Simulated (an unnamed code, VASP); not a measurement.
**Two plane-wave programs on CaF2**

```xyz
18
Lattice="3.8331 0.0000 0.0000 0.0000 5.4208 0.0000 0.0000 0.0000 24.5826" Properties=species:S:1:pos:R:3 pbc="T T T"
Ca    1.9165    2.7104    7.6731
Ca    0.0000    0.0000    9.3235
Ca    1.9165    2.7104   11.3799
Ca    0.0000    0.0000   13.2027
Ca    1.9165    2.7104   15.2591
Ca    0.0000    0.0000   16.9095
F     0.0000    3.9973    7.4932
F     0.0000    1.4235    7.4932
F     1.9165    1.3482    9.4408
F     1.9165    4.0726    9.4408
F     0.0000    4.0649   11.3180
F     0.0000    1.3559   11.3180
F     1.9165    1.3545   13.2647
F     1.9165    4.0663   13.2647
F     0.0000    4.0586   15.1418
F     0.0000    1.3622   15.1418
F     1.9165    1.2869   17.0895
F     1.9165    4.1339   17.0895
```

Alike in both runs: functional PBEsol; k mesh 7 × 5 × 1; occupations gaussian, width 0.05 eV; no spin polarisation.

The unnamed code relaxed the structure, and its values are those at the end. VASP's run is a single point on that final structure, the one shown.

|  | VASP | unnamed code |
| --- | --- | --- |
| version | VASP 6.6.1 | unnamed code |
| potentials or method | VASP PAW PBE potentials, release 64 (Ca_sv, F) | scalar-relativistic, plane waves, PAW |
| plane-wave cutoff (eV) | 520 | 420 |
| valence electrons in the cell | 144 | 144 |

|  | VASP | unnamed code | unnamed code less VASP |
| --- | --- | --- | --- |
| gap on the k mesh at the Fermi level (eV) | 5.85 | 5.86 | +0.009 |
| least direct gap on the mesh (eV) | 5.85 | 5.86 | +0.009 |
| rms of the force components (eV/Å) | 0.017 | 0.001 | -0.0159 |

VASP's potentials were made for PBE, not for PBEsol. The unnamed code's warnings: xc potential rough in thin density.

Run times:

- unnamed code: 5.4 min of wall time on 2 threads of an Arm Neoverse V1, started by `dft run input.yaml --threads 2 --pin off --max-ram 5120MiB --backend cpu --events-out ev --progress --plain --runs-dir out`.

Each time is that of a single run on a host shared with other jobs, which can slow it. The unnamed code's time covers its whole relaxation, of 6 steps. The unnamed code was a development build. These times show the scale of the cost.
